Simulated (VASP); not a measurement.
Runs of VASP 6.6.1 on Al. The structure is that of space group P6_3/mmc (No. 194), or close to it. The cells are those of the table. This isn't the form of Al at room conditions, which is fcc.

| cell | gap on the mesh (eV) | pressure (GPa) |
| --- | --- | --- |
| a = 2.869, b = 2.869, c = 4.678 Å, angles 90.0, 90.0, 120.0°, 2 atoms | none | -1.6 |
| a = 2.850, b = 2.850, c = 4.740 Å, angles 90.0, 90.0, 120.0°, 2 atoms | none | -1.5 |
| a = 2.756, b = 2.756, c = 5.068 Å, angles 90.0, 90.0, 120.0°, 2 atoms | none | (a) |
| a = 2.775, b = 2.775, c = 4.999 Å, angles 90.0, 90.0, 120.0°, 2 atoms | none | -0.6 |
| a = 2.812, b = 2.812, c = 4.867 Å, angles 90.0, 90.0, 120.0°, 2 atoms | none | -1.2 |
| a = 2.831, b = 2.831, c = 4.803 Å, angles 90.0, 90.0, 120.0°, 2 atoms | none | (b) |

Alike in all rows: task single point; level PBEsol; potentials or basis VASP PAW PBE potentials, release 64 (Al); no spin polarisation; k mesh 14 × 14 × 7; cutoff (eV) 500; smearing fermi-dirac 0.15 eV.

Problem. Estimate the missing entries.

Solution. (a) -0.2; (b) -1.4.

Caveats: the PAW data sets were made with another functional, which shifts forces and pressure a little; the stress differs along the axes, from -5 to 2 GPa (at least some runs); the stress differs along the axes, from -4 to 1 GPa (at least some runs).

A gap of «none» marks levels without a gap at the run's occupations.

Timing: 6 timed runs behind this (PBEsol single point; inputs of 2 atoms) took 14 to 27 s of wall time each (median 15 s), on one MPI rank of various AMD EPYC and Intel Xeon processors. Launch command: `mpirun -np 1 vasp_std > vasp.out`. The hosts were shared, so the times are rough.
